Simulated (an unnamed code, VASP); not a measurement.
Yb in VASP and in the unnamed code

Contents of INCAR:

```
SYSTEM = Yb
PREC = Accurate
ENCUT = 560
EDIFF = 1E-6
ISMEAR = -1
SIGMA = 0.08
LREAL = .FALSE.
LASPH = .TRUE.
NELM = 300
ALGO = Normal
ISIF = 2
LWAVE = .FALSE.
LCHARG = .TRUE.
LDIPOL = .TRUE.
IDIPOL = 3
DIPOL = 0.5 0.5 0.500
GGA = PE
LVHAR = .TRUE.
LVACPOTAV = .TRUE.
NBANDS = 43
GGA_COMPAT = .FALSE.
LMAXMIX = 6
NELMDL = -8
AMIX = 0.1
BMIX = 1E-4
AMIX_MAG = 0.4
BMIX_MAG = 1E-4
KPAR = 4
```

Contents of KPOINTS:

```
Automatic mesh
0
G
  11 11 1
  0 0 0
```

POSCAR

```
Yb
1.0
    3.6933394647      0.0000000000      0.0000000000
   -1.8466697323      3.1985258012      0.0000000000
    0.0000000000      0.0000000000     18.9081000000
Yb
3
Direct
    0.1666666667      0.3333333333      0.3437690042
    0.5000000000      1.0000000000      0.5000001659
    0.8333333333      0.6666666667      0.6562309958
```

Input for the unnamed code:

```yaml
crystal:
  lattice:
    - [3.6933394647, 0.0, 0.0]
    - [-1.8466697323, 3.1985258012, 0.0]
    - [0.0, 0.0, 18.9081]
  atoms:
    - { symbol: Yb, position: [0.1666666667, 0.3333333333, 0.3437690042] }
    - { symbol: Yb, position: [0.5, 1.0, 0.5000001659] }
    - { symbol: Yb, position: [0.8333333333, 0.6666666667, 0.6562309958] }
kpoints:
  mp_grid: { grid: [11, 11, 1] }
scf:
  occupations: { method: fermi_dirac, width: 0.08 }
hamiltonian:
  xc: pbe
  pseudopotentials: { kind: all_electron, lapw: { basis_error: 0.001 } }
output:
  forces: true
  stress: true
  eigenvalues: true
efield:
  axis: 3
  amplitude: 0
  dipole_correction: true
```

Alike in both runs: task single point; functional PBE; k mesh 11 × 11 × 1; occupations fermi-dirac, width 0.08 eV; no spin polarisation.

```csv
,VASP,unnamed code
version,VASP 6.6.1,unnamed code
potentials or method,"VASP PAW PBE potentials, release 64 (Yb), cutoff 560 eV","all-electron LAPW, scalar-relativistic"
```

```tsv
	VASP	unnamed code	unnamed code less VASP
rms of the force components (eV/Å)	0.007	0.001	-0.0065
```

Atom by atom the forces differ by 0.008 eV/Å (rms over components). The unnamed code ran all-electron here, and VASP with PAW potentials. The unnamed code's warnings: vacuum below fermi, vacuum density over bound.

Neither program's run includes spin-orbit coupling.

How long it took:

|  | VASP | unnamed code |
| --- | --- | --- |
| wall time | not given | 62 s |
| run on | 4 cores (one MPI rank each) | 2 threads |
| processor | Intel Xeon Platinum 8259CL (Skylake/Cascade Lake) | Arm Neoverse V2 |
| launch command | `mpirun -np 4 vasp_std > vasp.out` | `dft run input.yaml --threads 2 --pin off --max-ram 6144MiB --backend cpu --events-out ev --progress --plain --runs-dir out` |

Each run was timed once on a shared host, so it is rough. A run may also have computed things that aren't shown. The unnamed code was a development build. These times show the scale of the cost.
